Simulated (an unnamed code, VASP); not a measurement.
**BaY in VASP and in the unnamed code**

```
CELL_PARAMETERS angstrom
1.90240 -7.47149 0.00000
1.90240 7.47149 0.00000
0.00000 0.00000 6.10822
ATOMIC_POSITIONS crystal
Ba 0.82789 0.17211 0.75000
Ba 0.17211 0.82789 0.25000
Y 0.55617 0.44383 0.75000
Y 0.44383 0.55617 0.25000
```

Alike in both runs: functional PBE; k mesh 6 × 6 × 4; occupations gaussian, width 0.1 eV; no spin polarisation.

The unnamed code relaxed the structure, and its values are those at the end. VASP's run is a single point on that final structure, the one shown.

```csv
,VASP,unnamed code
version,VASP 6.6.1,unnamed code
potentials or method,"VASP PAW PBE potentials, release 64 (Ba_sv, Y_sv)","scalar-relativistic, plane waves, PAW"
plane-wave cutoff (eV),520,420
valence electrons in the cell,42,42
```

```csv
,VASP,unnamed code,unnamed code less VASP
gap on the k mesh at the Fermi level (eV),none,none,-
pressure (GPa),0.2,0.1,-0.14
rms of the force components (eV/Å),0.005,0.006,+0.0012
```

A gap of «none» marks a metal or a gap that the smearing closes.

Spin-orbit coupling is off throughout.

How long it took:

|  | VASP | unnamed code |
| --- | --- | --- |
| wall time | not given | 40 s |
| run on | 1 core | 1 thread |
| processor | Intel Xeon 6975P-C (Granite Rapids) | Arm Neoverse V1 |
| launch command | `mpirun -np 1 vasp_std > vasp.out` | `dft run input.yaml --threads 1 --pin off --max-ram 2560MiB --backend cpu --events-out ev --progress --plain --runs-dir out` |

Each time is that of a single run on a shared host, so it is rough. The unnamed code's time covers its whole relaxation, of 3 steps. The unnamed code was a development build. These times show the scale of the cost.
